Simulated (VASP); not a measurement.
# Cu5Au (P-62m) in VASP: relaxation of cell and atoms with PBEsol

Aim: the relaxation of cell and atoms of Cu5Au with PBEsol.

Everything below comes from runs of VASP 6.6.1. Logs are shortened: lines on timing, memory, paths and dates and some standing lists are left out, and cuts for length are marked.

## Step 1: The cell of the first run

Symmetry: P-62m, No. 189, hexagonal system. Conventional cell: a = 4.465 Å, b = 4.465 Å, c = 4.229 Å, α = 90.00°, β = 90.00°, γ = 120.00°. Within 3.4 Å of Cu (site symmetry m2m) lie 10 Cu at 2.58 to 2.59 Å and 2 Au at 2.59 Å. Cu (site symmetry -6) has 3 Au at 2.58 Å and 9 Cu at 2.58 to 2.59 Å within 3.4 Å. Within 3.4 Å of Au (site symmetry -62m) lie 12 Cu at 2.58 to 2.59 Å.

## Step 2: Relaxation of cell and atoms, PBEsol

File INCAR:

```
PREC     = Accurate       # precision mode
ENCUT    = 600            # plane-wave cutoff, eV
EDIFF    = 1E-6           # SCF threshold, eV
ISMEAR   = 0              # smearing method
SIGMA    = 0.1            # smearing width, eV
LREAL    = F              # projectors in reciprocal space
LASPH    = T              # aspherical terms in the spheres
NELM     = 60             # most SCF steps
ALGO     = Fast           # electronic algorithm
ISIF     = 3              # what is computed and relaxed
LWAVE    = F              # write WAVECAR
LCHARG   = F              # write CHGCAR
GGA      = PS             # functional
IBRION   = 2              # ionic algorithm
NSW      = 80             # ionic steps
EDIFFG   = -0.015         # ionic threshold
```

File KPOINTS:

```
regular mesh
0
Gamma
  8 12 12
```

File POSCAR:

```
Cu5Au
1.0
    0.0000000000      0.0000000000     -4.2285655924
   -3.8671702635     -2.2327117927      0.0000000000
    0.0000000000      4.4654235853      0.0000000000
Cu Au
5 1
Direct
    0.7500000000      0.6666666667      0.6666666667
    0.7500000000      1.0000000000      0.3333333333
    0.7500000000      0.3333333333      0.0000000000
    0.2500000000      0.3333333333      0.3333333333
    0.2500000000      0.6666666667      1.0000000000
    0.2500000000      1.0000000000      0.6666666667
```

Potentials or basis: VASP PAW PBE potentials, release 64 (Cu, Au).

Started as:

```console
$ cat potpaw_PBE.64/Cu/POTCAR potpaw_PBE.64/Au/POTCAR > POTCAR
$ mpirun -np 1 vasp_std > vasp.out
```

OUTCAR:

```text
PREC = Accurate
   ENCUT = 600
   EDIFF = 1E-6
   ISMEAR = 0
   LREAL = F
   LASPH = T
   NELM = 60
   ISIF = 3
   GGA = PS
   IBRION = 2
   NSW = 80
   EDIFFG = -0.015

 ion  position               nearest neighbor table
   1  0.750  0.667  0.667-   2 2.58   3 2.58   3 2.58   2 2.58   3 2.58   2 2.58   5 2.59   5 2.59
                             6 2.59   6 2.59   4 2.59   4 2.59
   2  0.750  0.000  0.333-   1 2.58   3 2.58   3 2.58   1 2.58   3 2.58   1 2.58   5 2.59   5 2.59
                             4 2.59   4 2.59   6 2.59   6 2.59
   3  0.750  0.333  0.000-   1 2.58   2 2.58   2 2.58   1 2.58   2 2.58   1 2.58   6 2.59   6 2.59
                             4 2.59   4 2.59   5 2.59   5 2.59
   4  0.250  0.333  0.333-   6 2.58   5 2.58   5 2.58   6 2.58   5 2.58   6 2.58   3 2.59   3 2.59
                             2 2.59   2 2.59   1 2.59   1 2.59
   5  0.250  0.667  0.000-   4 2.58   6 2.58   6 2.58   4 2.58   6 2.58   4 2.58   2 2.59   2 2.59
                             1 2.59   1 2.59   3 2.59   3 2.59
   6  0.250  0.000  0.667-   4 2.58   5 2.58   5 2.58   5 2.58   4 2.58   4 2.58   3 2.59   3 2.59
                             1 2.59   1 2.59   2 2.59   2 2.59

  LATTYP: Found a hexagonal cell.
 ALAT       =     4.4654235853
 C/A-ratio  =     0.9469573293

  Lattice vectors:

 A1 = (  -3.8671702635,  -2.2327117927,   0.0000000000)
 A2 = (   0.0000000000,   4.4654235853,   0.0000000000)
 A3 = (   0.0000000000,   0.0000000000,  -4.2285655924)

Analysis of symmetry for initial positions (statically):
=====================================================================
 Subroutine PRICEL returns:
 Original cell was already a primitive cell.

 Routine SETGRP: Setting up the symmetry group for a
 hexagonal supercell.

 Subroutine GETGRP returns: Found 12 space group operations
 (whereof  2 operations were pure point group operations)
 out of a pool of 24 trial point group operations.

The static configuration has the point symmetry C_1h.
 The point group associated with its full space group is D_3h.

Analysis of symmetry for dynamics (positions and initial velocities):
=====================================================================
 Subroutine PRICEL returns:
 Original cell was already a primitive cell.

 Routine SETGRP: Setting up the symmetry group for a
 hexagonal supercell.

 Subroutine GETGRP returns: Found 12 space group operations
 (whereof  2 operations were pure point group operations)
 out of a pool of 24 trial point group operations.

The dynamic configuration has the point symmetry C_1h.
 The point group associated with its full space group is D_3h.

 Subroutine INISYM returns: Found 12 space group operations
 (whereof  2 operations are pure point group operations),
 and found     1 'primitive' translations

----------------------------------------------------------------------------------------

                                     Primitive cell

  volume of cell :      73.0212

  direct lattice vectors                    reciprocal lattice vectors
     0.000000000  0.000000000 -4.228565592     0.000000000  0.000000000 -0.236486813
    -3.867170263 -2.232711793  0.000000000    -0.258587011  0.000000000  0.000000000
     0.000000000  4.465423585  0.000000000    -0.129293506  0.223942921  0.000000000

  length of vectors
     4.228565592  4.465423585  4.465423585     0.236486813  0.258587011  0.258587011

  position of ions in fractional coordinates (direct lattice)
     0.750000000  0.666666667  0.666666667
     0.750000000  0.000000000  0.333333333
     0.750000000  0.333333333  0.000000000
     0.250000000  0.333333333  0.333333333
     0.250000000  0.666666667  0.000000000
     0.250000000  0.000000000  0.666666667

  ion indices of the primitive-cell ions
   primitive index   ion index
                 1           1
                 2           2
                 3           3
                 4           4
                 5           5
                 6           6

----------------------------------------------------------------------------------------

 KPOINTS: regular mesh

Automatic generation of k-mesh.
 Grid dimensions read from file:
 generate k-points for:    8   12   12

 Generating k-lattice:

  Cartesian coordinates                     Fractional coordinates (reciprocal lattice)
     0.000000000  0.000000000 -0.029560852     0.125000000  0.000000000  0.000000000
    -0.021548918  0.000000000  0.000000000     0.000000000  0.083333333  0.000000000
    -0.010774459  0.018661910  0.000000000     0.000000000 -0.000000000  0.083333333

  Length of vectors
     0.029560852  0.021548918  0.021548918

  Shift w.r.t. Gamma in fractional coordinates (k-lattice)
     0.000000000  0.000000000  0.000000000

 Subroutine IBZKPT returns following result:
 ===========================================

 Found     95 irreducible k-points:

 Following reciprocal coordinates:
            Coordinates               Weight
  0.000000  0.000000  0.000000      1.000000
  0.125000  0.000000  0.000000      2.000000
  0.250000  0.000000  0.000000      2.000000
  0.375000  0.000000  0.000000      2.000000
  0.500000  0.000000  0.000000      1.000000
  0.000000  0.083333  0.000000      6.000000
[... 16 lines left out ...]
  0.250000  0.333333  0.000000     12.000000
  0.375000  0.333333  0.000000     12.000000
 [... further k-points ...]
   k-points           NKPTS =     95   k-points in BZ     NKDIM =     95   number of bands    NBANDS=     39
   number of dos      NEDOS =    301   number of ions     NIONS =      6
   total plane-waves  NPLWV =  46656
   dimension x,y,z NGX =    36 NGY =   36 NGZ =   36
   dimension x,y,z NGXF=    72 NGYF=   72 NGZF=   72
   ions per type =               5   1
   NGX,Y,Z   is equivalent  to a cutoff of  14.15, 13.40, 13.40 a.u.
   NGXF,Y,Z  is equivalent  to a cutoff of  28.31, 26.81, 26.81 a.u.
 SYSTEM =  unknown system
   PREC   = accura    normal or accurate (medium, high low for compatibility)
   ISTART =      0    job   : 0-new  1-cont  2-samecut
   ICHARG =      2    charge: 1-file 2-atom 10-const
   ISPIN  =      1    spin polarized calculation?
   LNONCOLLINEAR =      F non collinear calculations
   LSORBIT =      F    spin-orbit coupling
   LASPH  =      T    aspherical Exc in radial PAW
   ENCUT  =  600.0 eV  44.10 Ry    6.64 a.u.   8.45  8.92  8.92*2*pi/ulx,y,z
   NELM   =     60;   NELMIN=  2; NELMDL= -5     # of ELM steps
   EDIFF  = 0.1E-05   stopping-criterion for ELM
   LREAL  =      F    real-space projection
   EDIFFG = -.1E-01   stopping-criterion for IOM
   NSW    =     80    number of steps for IOM
   IBRION =      2    ionic relax: 0-MD 1-quasi-New 2-CG
   NFREE  =      1    steps in history (QN), initial steepest desc. (CG)
   ISIF   =      3    stress and relaxation
   ISYM   =      2    0-nonsym 1-usesym 2-fastsym
   POTIM  = 0.5000    time-step for ionic-motion
   TEBEG  =    0.0;   TEEND  =   0.0 temperature during run
   PSTRESS=    0.0 pullay stress
   NELECT =      66.0000    total number of electrons
   NUPDOWN=      -1.0000    fix difference up-down
   EMIN   =  10.00;   EMAX   =-10.00  energy-range for DOS
   EFERMI =   0.00;   METHOD = LEGACY
   ISMEAR =     0;   SIGMA  =   0.10  broadening in eV -4-tet -1-fermi 0-gaus
   EFERMI_NEDOS =   21; number of points for ismear=-14 and -15
   IALGO  =     68    algorithm
   IMIX   =      4    mixing-type and parameters
     AMIX     =   0.40;   BMIX     =  1.00
     AMIX_MAG =   1.60;   BMIX_MAG =  1.00
  volume/ion in A,a.u.               =      12.17        82.13
  Fermi-wavevector in a.u.,A,eV,Ry     =   1.582850  2.991153 34.088235  2.505415
  Thomas-Fermi vector in A             =   2.682710
   LORBIT       =      0    0 simple, 1 ext, 2 COOP (PROOUT), +10 PAW based schemes
   GGA     = PS    functional components
   LHFCALC =     F    Hartree Fock is set to
   AEXX    =    0.0000 exact exchange contribution
   IVDW    =     0    specifies the selected vdW correction
   LEPSILON=     F    determine dielectric tensor
   LRPA    =     F    only Hartree local field effects (RPA)
 conjugate gradient relaxation of ions
 non-spin polarized calculation
 RMM-DIIS sequential band-by-band and
 Gauss-broadening in eV      SIGMA  =   0.10
  energy-cutoff  :      600.00
  volume of cell :       73.02
 maximum number of plane-waves:      2462
 NGX is ok and might be reduce to    36

--------------------------------------- Ionic step        1  -------------------------------------------

 number of electron      65.9999976 magnetization

 Free energy of the ion-electron system (eV)
  ---------------------------------------------------
  ext. energy  EPLUGINS =         0.00000000
  ---------------------------------------------------
  free energy    TOTEN  =       -25.46252849 eV

  energy without entropy =      -25.45414102  energy(sigma->0) =      -25.45833475

------------------------ aborting loop because EDIFF is reached ----------------------------------------

  FORCE on cell =-STRESS in cart. coord.  units (eV):
  Direction    XX          YY          ZZ          XY          YZ          ZX
  --------------------------------------------------------------------------------------
  -------------------------------------------------------------------------------------
  Total        1.6987576      1.6987576      1.8595563      0.0000000     -0.0000000      0.0000000
  in kB       37.2728820     37.2728820     40.8010079      0.0000000     -0.0000000      0.0000000
  external PRESSURE =      38.4489239 kB  Pullay stress =       0.0000000 kB
[... 101 lines left out ...]
  FREE ENERGIE OF THE ION-ELECTRON SYSTEM (eV)
  ---------------------------------------------------
  free  energy   TOTEN  =       -25.4959107368 eV

  energy  without entropy=      -25.4878150306  energy(sigma->0) =      -25.49186288

[... ionic steps 4 to 7 ...]

--------------------------------------- Ionic step        8  -------------------------------------------

 number of electron      66.0000019 magnetization

------------------------ aborting loop because EDIFF is reached ----------------------------------------
[... 75 lines left out ...]
--------------------------------------- Ionic step       10  -------------------------------------------

 number of electron      66.0000024 magnetization

 Free energy of the ion-electron system (eV)
  ---------------------------------------------------
  ext. energy  EPLUGINS =         0.00000000
  ---------------------------------------------------
  free energy    TOTEN  =       -25.51668443 eV

  energy without entropy =      -25.50795648  energy(sigma->0) =      -25.51232046

 E-fermi :   8.1460     XC(G=0): -13.0236

 val. band max:        8.1304663425   @ k =   0.2500   0.1667   0.1667
 cond. band min:       8.1572812673   @ k =   0.3750   0.3333   0.0833
 fundamental gap:      0.0268149248
 Fermi energy:         8.1460167891

 k-point     1 :       0.0000    0.0000    0.0000
  band No.  band energies     occupation
      1      -1.6071      2.00000
      2       1.8359      2.00000
      3       2.5947      2.00000
      4       2.5947      2.00000
      5       2.8040      2.00000
      6       2.8040      2.00000
[... 997 lines left out ...]
     38      13.5633      0.00000
     39      16.8572      0.00000

 [... further k-points ...]

------------------------ aborting loop because EDIFF is reached ----------------------------------------

  FORCE on cell =-STRESS in cart. coord.  units (eV):
  Direction    XX          YY          ZZ          XY          YZ          ZX
  --------------------------------------------------------------------------------------
  -------------------------------------------------------------------------------------
  Total        0.0050703      0.0050703     -0.0114395      0.0000000      0.0000000      0.0000000
  in kB        0.1090990      0.1090990     -0.2461457      0.0000000      0.0000000      0.0000000
  external PRESSURE =      -0.0093159 kB  Pullay stress =       0.0000000 kB
[... 21 lines left out ...]
  FREE ENERGIE OF THE ION-ELECTRON SYSTEM (eV)
  ---------------------------------------------------
  free  energy   TOTEN  =       -25.5166844314 eV

  energy  without entropy=      -25.5079564849  energy(sigma->0) =      -25.51232046

 reached required accuracy - stopping structural energy minimisation
```

Wall time 26 min (1 thread of Intel Xeon Platinum 8559C (Emerald Rapids), shared host); peak memory 0.42 GiB.

Results:

```yaml
Free_energy: -25.5167 eV
Relaxed_volume: 12.41 Å³/atom
Relaxed_cell: a = 4.237 Å, b = 4.505 Å, c = 4.505 Å, α = 120.00°, β = 90.00°, γ = 90.00°
Space_group_after_relaxing_to_0.1_Å: P-62m (No. 189)
Energy_gained_by_relaxing: 9.0 meV/atom
Ionic_steps: 10
Pressure_after_relaxing: 0.0 GPa
Band_gap_on_the_k_mesh: zero (bands 33 and 34 overlap by 4.58 eV)
```

Step by step:
| step | energy change (eV) | largest force (eV/Å) | pressure (GPa) | volume (Å³) |
| --- | --- | --- | --- | --- |
| 1 | 0.0000 | 0.4545 | 3.84 | 73.02 |
| 2 | -0.0241 | 0.2027 | -3.32 | 76.15 |
| 3 | -0.0334 | 0.2825 | -1.01 | 75.05 |
| 4 | -0.0456 | 0.1687 | -0.52 | 74.77 |
| 5 | -0.0519 | 0.0415 | 0.66 | 74.21 |
| 6 | -0.0526 | 0.0109 | 0.38 | 74.35 |
| 7 | -0.0538 | 0.0096 | -0.46 | 74.65 |
| 8 | -0.0538 | 0.0043 | -0.33 | 74.61 |
| 9 | -0.0541 | 0.0079 | 0.16 | 74.39 |
| 10 | -0.0542 | 0.0017 | 0.00 | 74.46 |

Final structure:
```
Cu Au
1.0
     0.00000    0.00000   -4.23716
    -3.90114   -2.25232    0.00000
     0.00000    4.50464    0.00000
Cu Au
5 1
Direct
  0.75000 0.65306 0.66667
  0.75000 0.00000 0.31973
  0.75000 0.34694 0.01361
  0.25000 0.33333 0.33333
  0.25000 0.66667 0.00000
  0.25000 0.00000 0.66667
```

Caveat: the PAW data sets were made with another functional, which shifts forces and pressure a little; spin-orbit coupling is left out, which moves the levels of the heavy elements.

The gap in the log of VASP goes by the Fermi energy; the results here count the filled bands.